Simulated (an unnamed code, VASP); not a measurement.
**Nb2Ag: VASP beside the unnamed code**

```
CELL_PARAMETERS angstrom
0.00000 3.83028 3.83028
3.83028 0.00000 3.83028
3.83028 3.83028 0.00000
ATOMIC_POSITIONS crystal
Nb 0.12500 0.12500 0.12500
Nb 0.62500 0.12500 0.12500
Nb 0.12500 0.12500 0.62500
Nb 0.12500 0.62500 0.12500
Ag 0.50000 0.50000 0.50000
Ag 0.75000 0.75000 0.75000
```

Alike in both runs: task relaxation of cell and atoms; functional PBE; k mesh 8 × 8 × 8; occupations gaussian, width 0.1 eV; no spin polarisation.

```csv
,VASP,unnamed code
version,VASP 6.6.1,unnamed code
potentials or method,"VASP PAW PBE potentials, release 64 (Nb_sv, Ag)","scalar-relativistic, plane waves, PAW"
plane-wave cutoff (eV),600,420
valence electrons in the cell,74,90
```

The unnamed code gave:

- gap on the k mesh at the Fermi level, each at its own relaxed structure (eV): none
- relaxed volume (Å³/atom): 18.69
- relaxed length of the cell vector where the two differ most in proportion (Å): 5.413

Estimate VASP's values.

gap on the k mesh at the Fermi level, each at its own relaxed structure (eV): none; relaxed volume (Å³/atom): 18.67; relaxed length of the cell vector where the two differ most in proportion (Å): 5.411.

A gap of «none» marks a metal or a gap that the smearing closes. VASP's potentials hold 74 valence electrons a cell and the unnamed code's 90, so a difference there can come from the potentials and not from the codes.

Cost of the runs:

- unnamed code: 45 s of wall time on 1 thread of an Arm Neoverse V1, started by `dft run input.yaml --threads 1 --pin off --max-ram 2560MiB --backend cpu --events-out ev --progress --plain --runs-dir out`.

Each time is that of a single run on a shared host, so it is rough. The unnamed code's time covers its whole relaxation, of 4 steps. The unnamed code was a development build.
